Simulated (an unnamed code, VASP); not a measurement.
Cd: VASP beside the unnamed code

```
CELL_PARAMETERS angstrom
-1.78432 1.78432 1.78432
1.78432 -1.78432 1.78432
1.78432 1.78432 -1.78432
ATOMIC_POSITIONS crystal
Cd 0.00000 0.00000 0.00000
```

Alike in both runs: functional HSE06; k mesh 6 × 6 × 6; occupations fermi-dirac, width 0.05 eV; no spin polarisation.

|  | VASP | unnamed code |
| --- | --- | --- |
| version | VASP 6.6.1 | unnamed code |
| potentials or method | VASP PAW PBE potentials, release 64 (Cd) | unnamed-code PAW |
| plane-wave cutoff (eV) | 520 | 420 |
| valence electrons in the cell | 12 | 20 |
| task | single point | projected density of states |

|  | VASP | unnamed code | unnamed code less VASP |
| --- | --- | --- | --- |
| gap on the k mesh at the Fermi level (eV) | none | none | - |
| pressure (GPa) | -0.2 | -0.2 | -0.02 |

A gap of «none» marks a metal or a gap that the smearing closes. With one functional, cell and mesh, what is left measures potentials, basis and numerics. VASP's potentials hold 12 valence electrons a cell and the unnamed code's 20, so a difference there can come from the potentials and not from the codes.

The k mesh is coarse, so the values compare programs but aren't converged.

Cost of the runs:

|  | VASP | unnamed code |
| --- | --- | --- |
| wall time | not given | 5.4 s |
| run on | 1 core | 2 threads |
| processor | Intel Xeon Platinum 8488C (Sapphire Rapids) | Arm Neoverse V2 |
| launch command | `mpirun -np 1 vasp_std > vasp.out` | `dft run input.yaml --threads 2 --pin off --max-ram 5632MiB --backend cpu --events-out ev --progress --plain --runs-dir out` |

Each run was timed once on a shared host, so it is rough. A time includes anything else that the run computed. The unnamed code was a development build. These times show the scale of the cost.
